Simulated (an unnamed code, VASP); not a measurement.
**One calculation of TiB6, two programs**

INCAR

```
SYSTEM = TiB6
  PREC = Accurate
  ENCUT = 600
  EDIFF = 1E-6
  ISMEAR = 0
  SIGMA = 0.1
  LREAL = .FALSE.
  LASPH = .TRUE.
  NELM = 80
  ALGO = Normal
  ISIF = 3
  LWAVE = .FALSE.
  LCHARG = .FALSE.
  GGA = PE
  IBRION = 2
  NSW = 90
  EDIFFG = -0.04
```

File KPOINTS:

```
Automatic mesh
0
G
  4 4 4
  0 0 0
```

POSCAR

```
TiB6
1.0
   -2.7231130800      2.7231130800      2.7231130800
    2.7231130800     -2.7231130800      2.7231130800
    2.7231130800      2.7231130800     -2.7231130800
Ti B
1 6
Direct
    0.0000000000      0.0000000000      0.0000000000
    0.7106712500      0.7106712500      0.0000000000
    0.2893287500      0.2893287500      0.0000000000
    0.0000000000      0.2893287500      0.2893287500
    0.0000000000      0.7106712500      0.7106712500
    0.7106712500      0.0000000000      0.7106712500
    0.2893287500      0.0000000000      0.2893287500
```

Input for the unnamed code:

```yaml
crystal:
  lattice:
    - [-2.72311308, 2.72311308, 2.72311308]
    - [2.72311308, -2.72311308, 2.72311308]
    - [2.72311308, 2.72311308, -2.72311308]
  atoms:
    - { symbol: Ti, position: [0.0, 0.0, 0.0] }
    - { symbol: B, position: [0.71067125, 0.71067125, 0.0] }
    - { symbol: B, position: [0.28932875, 0.28932875, 0.0] }
    - { symbol: B, position: [0.0, 0.28932875, 0.28932875] }
    - { symbol: B, position: [0.0, 0.71067125, 0.71067125] }
    - { symbol: B, position: [0.71067125, 0.0, 0.71067125] }
    - { symbol: B, position: [0.28932875, 0.0, 0.28932875] }
basis:
  ecutwfc: 420
kpoints:
  mp_grid: { grid: [4, 4, 4] }
hamiltonian:
  xc: pbe
scf:
  occupations: { method: gaussian, width: 0.1 }
  lower_state_search: "off"
output:
  forces: true
  stress: true
  eigenvalues: true
relax:
  adjacent_minimum: "off"
  f_tol: 0.04
  max_steps: 70
  cell: { stress_tol: 0.4 }
```

Change from the starting cell: species swapped into the MoF6 type (Im-3m, No. 229).

Alike in both runs: task relaxation of cell and atoms; functional PBE; k mesh 4 × 4 × 4; occupations gaussian, width 0.1 eV; no spin polarisation.

|  | VASP | unnamed code |
| --- | --- | --- |
| version | VASP 6.6.1 | unnamed code |
| potentials or method | VASP PAW PBE potentials, release 64 (Ti_sv, B), cutoff 600 eV | scalar-relativistic, plane waves, PAW |
| valence electrons in the cell | 30 | 30 |

|  | VASP | unnamed code | unnamed code less VASP |
| --- | --- | --- | --- |
| gap on the k mesh at the Fermi level, each at its own relaxed structure (eV) | none | none | - |
| relaxed volume (Å³/atom) | 14.91 | 14.88 | -0.027 |
| relaxed cell length with the largest relative difference (Å) | 5.137 | 5.134 | -0.0031 |

A gap of «none» marks a metal or a gap that the smearing closes.

The k mesh is coarse, so the values compare programs but aren't converged. Noted on VASP's run: the volume moved by over 15 %; too few bands were computed for a metal, which touches its energy and stress.

Time and hardware:

- unnamed code: 7.5 s of wall time on 1 thread of an Intel Xeon Platinum 8488C (Sapphire Rapids), started by `dft run input.yaml --threads 1 --pin off --max-ram 2560MiB --backend cpu --events-out ev --progress --plain --runs-dir out`.

Each time is that of a single run on a shared host, so it is rough. The unnamed code's time covers its whole relaxation, of 7 steps. The unnamed code was a development build. These times show the scale of the cost.
